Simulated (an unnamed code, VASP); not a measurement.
Two plane-wave programs on GaP

INCAR

```
PREC = Accurate
ENCUT = 520
EDIFF = 1E-6
ISMEAR = 0
SIGMA = 0.05
LREAL = False
LASPH = True
NELM = 80
ALGO = Normal
ISIF = 2
LWAVE = False
LCHARG = False
GGA = PE
NBANDS = 26
```

File KPOINTS:

```
regular mesh
0
Gamma
  9 9 9
```

Contents of POSCAR:

```
GaP
1.0
    1.9424061020      1.1214486859      6.4353246215
   -1.9424061020      1.1214486859      6.4353246215
    0.0000000000     -2.2428973717      6.4353246215
Ga P
2 2
Direct
    0.4355841033      0.4355841033      0.4355841033
    0.5644158967      0.5644158967      0.5644158967
    0.0575077006      0.0575077006      0.0575077006
    0.9424922994      0.9424922994      0.9424922994
```

Input for the unnamed code:

```yaml
crystal:
  lattice:
    - [1.9424061006, 1.121448685, 6.4353246262]
    - [-1.9424061006, 1.121448685, 6.4353246262]
    - [0.0, -2.2428973701, 6.4353246262]
  atoms:
    - { symbol: Ga, position: [0.4355841032, 0.4355841032, 0.4355841032] }
    - { symbol: Ga, position: [0.5644158968, 0.5644158968, 0.5644158968] }
    - { symbol: P, position: [0.0575077006, 0.0575077006, 0.0575077006] }
    - { symbol: P, position: [0.9424922994, 0.9424922994, 0.9424922994] }
basis:
  ecutwfc: 420
kpoints:
  mp_grid: { grid: [9, 9, 9] }
hamiltonian:
  xc: pbe
  pseudopotentials: { kind: paw, paw: { folder: soft_1 } }
scf:
  occupations: { method: gaussian, width: 0.05 }
output:
  forces: true
  stress: true
  eigenvalues: true
  write_density: true
  write_potential: true
  elf: true
  volumetric_format: npy
```

Alike in both runs: task single point; functional PBE; k mesh 9 × 9 × 9; occupations gaussian, width 0.05 eV; no spin polarisation.

|  | VASP | unnamed code |
| --- | --- | --- |
| version | VASP 6.6.1 | unnamed code |
| potentials or method | VASP PAW PBE potentials, release 64 (Ga_d, P) | scalar-relativistic, plane waves, PAW |
| plane-wave cutoff (eV) | 520 | 420 |
| valence electrons in the cell | 36 | 36 |

The unnamed code gave:

| Quantity | Value |
| --- | --- |
| gap on the k mesh at the Fermi level (eV) | 0.93 |
| least direct gap on the mesh (eV) | 1.14 |
| pressure (GPa) | 0.0 |
| traceless stress, the component that is largest in VASP (GPa) | 0.01 |
| rms of the force components (eV/Å) | 0.001 |

Question: What did VASP give for the same quantities?

Answer: gap on the k mesh at the Fermi level (eV): 0.93; least direct gap on the mesh (eV): 1.14; pressure (GPa): 0.0; traceless stress, the component that is largest in VASP (GPa): -0.07; rms of the force components (eV/Å): 0.016.

Atom by atom the forces differ by 0.016 eV/Å (rms over components).

How long it took:

|  | unnamed code | VASP |
| --- | --- | --- |
| wall time | 25 s | not given |
| run on | 1 thread | 1 core |
| processor | Arm Neoverse N1 | AMD EPYC 9R45 (Zen 5) |
| launch command | `dft run input.yaml --threads 1 --pin off --max-ram 2048MiB --backend cpu --events-out ev --progress --plain --runs-dir out` | `mpirun -np 1 vasp_std > vasp.out` |

Each run was timed once on a shared host, so it is rough. A run may also have computed things that aren't shown. The unnamed code was a development build. These times show the scale of the cost.
